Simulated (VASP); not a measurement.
# TiN (Fm-3m) in VASP: notebook

TiN is run at these levels: LDA; tasks: relaxation of cell and atoms, single point.

Everything below comes from runs of VASP 6.6.1. Logs are shortened: lines on timing, memory, paths and dates and some standing lists are left out, and cuts for length are marked.

### 1 The cell of the first run

It takes space group Fm-3m (No. 225, cubic). Conventional cell: a = 4.173 Å, b = 4.173 Å, c = 4.173 Å, α = 90.00°, β = 90.00°, γ = 90.00°. Ti (site symmetry m-3m) has 6 N at 2.09 Å within 2.8 Å. N (site symmetry m-3m) has 6 Ti at 2.09 Å within 2.8 Å.

### 2 Relaxation of cell and atoms, LDA

Input file INCAR:

```
SYSTEM = TiN
PREC = Accurate
ENCUT = 600
EDIFF = 1E-7
ISMEAR = 0
SIGMA = 0.1
LREAL = .False.
LASPH = .True.
NELM = 120
ALGO = Normal
ISIF = 3
LWAVE = .False.
LCHARG = .False.
GGA = CA
IBRION = 2
NSW = 100
EDIFFG = -0.002
GGA_COMPAT = .False.
NELMIN = 4
```

Input file KPOINTS:

```
Automatic mesh
0
Gamma
  18 18 18
  0 0 0
```

Input file POSCAR:

```
TiN
1.0
    0.0000000000      2.0864398281      2.0864398281
    2.0864398281      0.0000000000      2.0864398281
    2.0864398281      2.0864398281      0.0000000000
Ti N
1 1
Direct
    0.0000000000      0.0000000000      0.0000000000
    0.5000000000      0.5000000000      0.5000000000
```

Potentials or basis: VASP PAW LDA potentials, release 64 (Ti_sv, N).

Command:

```bash
cat potpaw_LDA.64/Ti_sv/POTCAR potpaw_LDA.64/N/POTCAR > POTCAR
mpirun -np 1 vasp_std > vasp.out
```

OUTCAR:

```text
SYSTEM = TiN
   PREC = Accurate
   ENCUT = 600
   EDIFF = 1E-7
   ISMEAR = 0
   LREAL = .False.
   LASPH = .True.
   NELM = 120
   ISIF = 3
   GGA = CA
   IBRION = 2
   NSW = 100
   EDIFFG = -0.002
   NELMIN = 4

 ion  position               nearest neighbor table
   1  0.000  0.000  0.000-   2 2.09   2 2.09   2 2.09   2 2.09   2 2.09   2 2.09
   2  0.500  0.500  0.500-   1 2.09   1 2.09   1 2.09   1 2.09   1 2.09   1 2.09

  LATTYP: Found a face centered cubic cell.
 ALAT       =     4.1728796562

  Lattice vectors:

 A1 = (   0.0000000000,   2.0864398281,   2.0864398281)
 A2 = (   2.0864398281,   0.0000000000,   2.0864398281)
 A3 = (   2.0864398281,   2.0864398281,   0.0000000000)

Analysis of symmetry for initial positions (statically):
=====================================================================
 Subroutine PRICEL returns:
 Original cell was already a primitive cell.

 Routine SETGRP: Setting up the symmetry group for a
 face centered cubic supercell.

 Subroutine GETGRP returns: Found 48 space group operations
 (whereof 48 operations were pure point group operations)
 out of a pool of 48 trial point group operations.

The static configuration has the point symmetry O_h .

Analysis of symmetry for dynamics (positions and initial velocities):
=====================================================================
 Subroutine PRICEL returns:
 Original cell was already a primitive cell.

 Routine SETGRP: Setting up the symmetry group for a
 face centered cubic supercell.

 Subroutine GETGRP returns: Found 48 space group operations
 (whereof 48 operations were pure point group operations)
 out of a pool of 48 trial point group operations.

The dynamic configuration has the point symmetry O_h .

 Subroutine INISYM returns: Found 48 space group operations
 (whereof 48 operations are pure point group operations),
 and found     1 'primitive' translations

----------------------------------------------------------------------------------------

                                     Primitive cell

  volume of cell :      18.1655

  direct lattice vectors                    reciprocal lattice vectors
     0.000000000  2.086439828  2.086439828    -0.239642665  0.239642665  0.239642665
     2.086439828  0.000000000  2.086439828     0.239642665 -0.239642665  0.239642665
     2.086439828  2.086439828  0.000000000     0.239642665  0.239642665 -0.239642665

  length of vectors
     2.950671502  2.950671502  2.950671502     0.415073271  0.415073271  0.415073271

  position of ions in fractional coordinates (direct lattice)
     0.000000000  0.000000000  0.000000000
     0.500000000  0.500000000  0.500000000

  ion indices of the primitive-cell ions
   primitive index   ion index
                 1           1
                 2           2

----------------------------------------------------------------------------------------

 KPOINTS: Automatic mesh

Automatic generation of k-mesh.
 Grid dimensions read from file:
 generate k-points for:   18   18   18

 Generating k-lattice:

  Cartesian coordinates                     Fractional coordinates (reciprocal lattice)
    -0.013313481  0.013313481  0.013313481     0.055555556  0.000000000  0.000000000
     0.013313481 -0.013313481  0.013313481     0.000000000  0.055555556  0.000000000
     0.013313481  0.013313481 -0.013313481     0.000000000  0.000000000  0.055555556

  Length of vectors
     0.023059626  0.023059626  0.023059626

  Shift w.r.t. Gamma in fractional coordinates (k-lattice)
     0.000000000  0.000000000  0.000000000

 Subroutine IBZKPT returns following result:
 ===========================================

 Found    195 irreducible k-points:

 Following reciprocal coordinates:
            Coordinates               Weight
  0.000000  0.000000  0.000000      1.000000
  0.055556  0.000000  0.000000      8.000000
  0.111111  0.000000  0.000000      8.000000
  0.166667  0.000000  0.000000      8.000000
  0.222222  0.000000  0.000000      8.000000
  0.277778  0.000000  0.000000      8.000000
[... 16 lines left out ...]
 -0.277778  0.055556  0.000000     24.000000
 -0.222222  0.055556  0.000000     24.000000
 [... further k-points ...]
   k-points           NKPTS =    195   k-points in BZ     NKDIM =    195   number of bands    NBANDS=     12
   number of dos      NEDOS =    301   number of ions     NIONS =      2
   total plane-waves  NPLWV =  13824
   dimension x,y,z NGX =    24 NGY =   24 NGZ =   24
   dimension x,y,z NGXF=    48 NGYF=   48 NGZF=   48
   ions per type =               1   1
   NGX,Y,Z   is equivalent  to a cutoff of  13.52, 13.52, 13.52 a.u.
   NGXF,Y,Z  is equivalent  to a cutoff of  27.04, 27.04, 27.04 a.u.
 SYSTEM =  TiN
   PREC   = accura    normal or accurate (medium, high low for compatibility)
   ISTART =      0    job   : 0-new  1-cont  2-samecut
   ICHARG =      2    charge: 1-file 2-atom 10-const
   ISPIN  =      1    spin polarized calculation?
   LNONCOLLINEAR =      F non collinear calculations
   LSORBIT =      F    spin-orbit coupling
   LASPH  =      T    aspherical Exc in radial PAW
   ENCUT  =  600.0 eV  44.10 Ry    6.64 a.u.   5.89  5.89  5.89*2*pi/ulx,y,z
   NELM   =    120;   NELMIN=  4; NELMDL= -5     # of ELM steps
   EDIFF  = 0.1E-06   stopping-criterion for ELM
   LREAL  =      F    real-space projection
   EDIFFG = -.2E-02   stopping-criterion for IOM
   NSW    =    100    number of steps for IOM
   IBRION =      2    ionic relax: 0-MD 1-quasi-New 2-CG
   NFREE  =      1    steps in history (QN), initial steepest desc. (CG)
   ISIF   =      3    stress and relaxation
   ISYM   =      2    0-nonsym 1-usesym 2-fastsym
   POTIM  = 0.5000    time-step for ionic-motion
   TEBEG  =    0.0;   TEEND  =   0.0 temperature during run
   PSTRESS=    0.0 pullay stress
   NELECT =      17.0000    total number of electrons
   NUPDOWN=      -1.0000    fix difference up-down
   EMIN   =  10.00;   EMAX   =-10.00  energy-range for DOS
   EFERMI =   0.00;   METHOD = LEGACY
   ISMEAR =     0;   SIGMA  =   0.10  broadening in eV -4-tet -1-fermi 0-gaus
   EFERMI_NEDOS =   21; number of points for ismear=-14 and -15
   IALGO  =     38    algorithm
   IMIX   =      4    mixing-type and parameters
     AMIX     =   0.40;   BMIX     =  1.00
     AMIX_MAG =   1.60;   BMIX_MAG =  1.00
  volume/ion in A,a.u.               =       9.08        61.29
  Fermi-wavevector in a.u.,A,eV,Ry     =   1.601309  3.026036 34.887951  2.564192
  Thomas-Fermi vector in A             =   2.698308
   LORBIT       =      0    0 simple, 1 ext, 2 COOP (PROOUT), +10 PAW based schemes
   GGA     = CA    functional components
   LHFCALC =     F    Hartree Fock is set to
   AEXX    =    0.0000 exact exchange contribution
   IVDW    =     0    specifies the selected vdW correction
   LEPSILON=     F    determine dielectric tensor
   LRPA    =     F    only Hartree local field effects (RPA)
 conjugate gradient relaxation of ions
 non-spin polarized calculation
 Gauss-broadening in eV      SIGMA  =   0.10
  energy-cutoff  :      600.00
  volume of cell :       18.17
 maximum number of plane-waves:       620
   NGX = 11   NGY = 11   NGZ = 11

--------------------------------------- Ionic step        1  -------------------------------------------

 number of electron      16.9999996 magnetization

 Free energy of the ion-electron system (eV)
  ---------------------------------------------------
  ext. energy  EPLUGINS =         0.00000000
  ---------------------------------------------------
  free energy    TOTEN  =       -21.67374423 eV

  energy without entropy =      -21.66988962  energy(sigma->0) =      -21.67181692

------------------------ aborting loop because EDIFF is reached ----------------------------------------

  FORCE on cell =-STRESS in cart. coord.  units (eV):
  Direction    XX          YY          ZZ          XY          YZ          ZX
  --------------------------------------------------------------------------------------
  -------------------------------------------------------------------------------------
  Total        0.0814053      0.0814053      0.0814053     -0.0000000     -0.0000000      0.0000000
  in kB        7.1798518      7.1798518      7.1798518     -0.0000000     -0.0000000      0.0000000
  external PRESSURE =       7.1798518 kB  Pullay stress =       0.0000000 kB

 VOLUME and BASIS-vectors are now :
 -----------------------------------------------------------------------------
  energy-cutoff  :      600.00
  volume of cell :       18.17
      direct lattice vectors                 reciprocal lattice vectors
     0.000000000  2.086439828  2.086439828    -0.239642665  0.239642665  0.239642665
     2.086439828  0.000000000  2.086439828     0.239642665 -0.239642665  0.239642665
     2.086439828  2.086439828  0.000000000     0.239642665  0.239642665 -0.239642665
[... 37 lines left out ...]
 POSITION                                       TOTAL-FORCE (eV/Angst)
 -----------------------------------------------------------------------------------
      4.18107      4.18107      4.18107         0.000000      0.000000      0.000000
      2.09054      2.09054      2.09054        -0.000000     -0.000000     -0.000000
 -----------------------------------------------------------------------------------
    total drift:                                0.000000     -0.000000      0.000000

  FREE ENERGIE OF THE ION-ELECTRON SYSTEM (eV)
  ---------------------------------------------------
  free  energy   TOTEN  =       -21.6735991812 eV

  energy  without entropy=      -21.6697084827  energy(sigma->0) =      -21.67165383

--------------------------------------- Ionic step        3  -------------------------------------------

 number of electron      16.9999996 magnetization

 Free energy of the ion-electron system (eV)
  ---------------------------------------------------
  ext. energy  EPLUGINS =         0.00000000
  ---------------------------------------------------
  free energy    TOTEN  =       -21.67383587 eV

  energy without entropy =      -21.66996786  energy(sigma->0) =      -21.67190187

 E-fermi :  11.8170     XC(G=0): -13.6302

 val. band max:       11.7818459507   @ k =   0.5000   0.2222   0.0000
 cond. band min:      11.8240721236   @ k =   0.1111   0.0556   0.0000
 fundamental gap:      0.0422261729
 Fermi energy:        11.8170258588

 k-point     1 :       0.0000    0.0000    0.0000
  band No.  band energies     occupation
      1     -45.2538      2.00000
      2     -21.5722      2.00000
      3     -21.5722      2.00000
      4     -21.5722      2.00000
      5      -5.2905      2.00000
      6       9.7672      2.00000
      7       9.7672      2.00000
      8       9.7672      2.00000
      9      11.1377      2.00000
     10      11.1377      2.00000
     11      11.1377      2.00000
     12      12.4231      0.00000

 k-point     2 :       0.0556    0.0000    0.0000
  band No.  band energies     occupation
      1     -45.2500      2.00000
      2     -21.5976      2.00000
      3     -21.5742      2.00000
      4     -21.5742      2.00000
      5      -5.2237      2.00000
      6       9.3799      2.00000
      7       9.4682      2.00000
      8       9.4682      2.00000
      9      11.2422      2.00000
     10      11.2422      2.00000
     11      11.3556      2.00000
     12      12.7267      0.00000
[... 316 lines left out ...]
 k-point    24 :      -0.2222    0.0556    0.0000
  band No.  band energies     occupation
      1     -45.1918      2.00000
      2     -21.9592      2.00000
      3     -21.6305      2.00000
      4     -21.5934      2.00000
      5      -4.1441      2.00000
      6       6.2145      2.00000
      7       7.2388      2.00000
      8       7.5772      2.00000
      9      12.0551      0.00076
     10      12.2967      0.00000
     11      12.8186      0.00000
     12      14.9700      0.00000

 [... further k-points ...]

------------------------ aborting loop because EDIFF is reached ----------------------------------------

  FORCE on cell =-STRESS in cart. coord.  units (eV):
  Direction    XX          YY          ZZ          XY          YZ          ZX
  --------------------------------------------------------------------------------------
  -------------------------------------------------------------------------------------
  Total       -0.0017364     -0.0017364     -0.0017364     -0.0000000     -0.0000000     -0.0000000
  in kB       -0.1528115     -0.1528115     -0.1528115     -0.0000000     -0.0000000     -0.0000000
  external PRESSURE =      -0.1528115 kB  Pullay stress =       0.0000000 kB

 VOLUME and BASIS-vectors are now :
 -----------------------------------------------------------------------------
  energy-cutoff  :      600.00
  volume of cell :       18.21
      direct lattice vectors                 reciprocal lattice vectors
    -0.000000000  2.087980010  2.087980010    -0.239465894  0.239465894  0.239465894
     2.087980010  0.000000000  2.087980010     0.239465894 -0.239465894  0.239465894
     2.087980010  2.087980010  0.000000000     0.239465894  0.239465894 -0.239465894

 POSITION                                       TOTAL-FORCE (eV/Angst)
 -----------------------------------------------------------------------------------
      0.00000      0.00000      0.00000         0.000000     -0.000000      0.000000
      2.08798      2.08798      2.08798         0.000000      0.000000     -0.000000
 -----------------------------------------------------------------------------------
    total drift:                                0.000000     -0.000000     -0.000000

  FREE ENERGIE OF THE ION-ELECTRON SYSTEM (eV)
  ---------------------------------------------------
  free  energy   TOTEN  =       -21.6738358711 eV

  energy  without entropy=      -21.6699678638  energy(sigma->0) =      -21.67190187

 reached required accuracy - stopping structural energy minimisation
```

Run time: 82 s. Hardware: 1 thread of Intel Xeon 8481C, shared host; peak memory 0.18 GiB.

What came out:

| Property | Result |
| --- | --- |
| Free energy | -21.6738 eV |
| Relaxed volume | 9.10 Å³/atom |
| Relaxed cell | a = 2.953 Å, b = 2.953 Å, c = 2.953 Å, α = 60.00°, β = 60.00°, γ = 60.00° |
| Space group after relaxing (to 0.1 Å) | Fm-3m (No. 225) |
| Energy gained by relaxing | 0.0 meV/atom |
| Ionic steps | 3 |
| Pressure after relaxing | 0.0 GPa |
| Band gap on the k mesh | zero (an odd number of electrons rules out a gap without spin polarisation) |

Final structure:
```
CELL_PARAMETERS angstrom
0.00000 2.08798 2.08798
2.08798 0.00000 2.08798
2.08798 2.08798 0.00000
ATOMIC_POSITIONS crystal
Ti 0.00000 0.00000 0.00000
N 0.50000 0.50000 0.50000
```

Levels at points of the mesh, in eV from the Fermi level:
| k point | band 5 | band 6 | band 7 | band 8 | band 9 | band 10 | band 11 | band 12 |
| --- | --- | --- | --- | --- | --- | --- | --- | --- |
| (0.00, 0.00, 0.00) | -17.11 | -2.05 | -2.05 | -2.05 | -0.68 | -0.68 | -0.68 | 0.61 |
| (0.50, 0.00, 0.00) | -14.37 | -8.34 | -5.72 | -5.72 | 1.82 | 1.82 | 2.56 | 6.14 |
| (0.50, 0.50, 0.00) | -15.67 | -5.86 | -3.30 | -3.24 | -3.24 | 1.76 | 2.59 | 2.59 |

Caveat: an odd number of electrons without spin polarisation forces a metal; a magnetic or distorted state may lie lower.

(Part 1 of 2 ends here.)

The gap in the log of VASP goes by the Fermi energy; the results here count the filled bands.